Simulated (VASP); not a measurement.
As: single point with PBE

As:

```xyz
1
Lattice="2.7828 0.0000 0.0000 0.0000 2.7828 0.0000 0.0000 0.0000 2.7828" Properties=species:S:1:pos:R:3 pbc="T T T"
As    0.0000    0.0000    0.0000
```

This cell differs from its parent crystal: volume scaled by 1.06.

* Program: VASP 6.6.1
* Task: single point
* Functional: PBE
* Potentials or basis: VASP PAW PBE potentials, release 64 (As)
* Cutoff: 520 eV
* k mesh: 13 × 13 × 13
* Occupations: fermi-dirac, width 0.03 eV
* Spin: no spin polarisation

The pressure is -4.0 GPa.

Levels at points of the mesh, in eV from the Fermi level:
| k point | band 1 | band 2 | band 3 | band 4 | band 5 | band 6 |
| --- | --- | --- | --- | --- | --- | --- |
| (0.00, 0.00, 0.00) | -14.32 | 3.74 | 3.74 | 3.74 | 8.34 | 8.34 |

Wall time 9.8 s on 1 thread of AMD EPYC 7R43 64-Core Processor (Zen 3), on a shared host, peak memory 0.1 GiB.
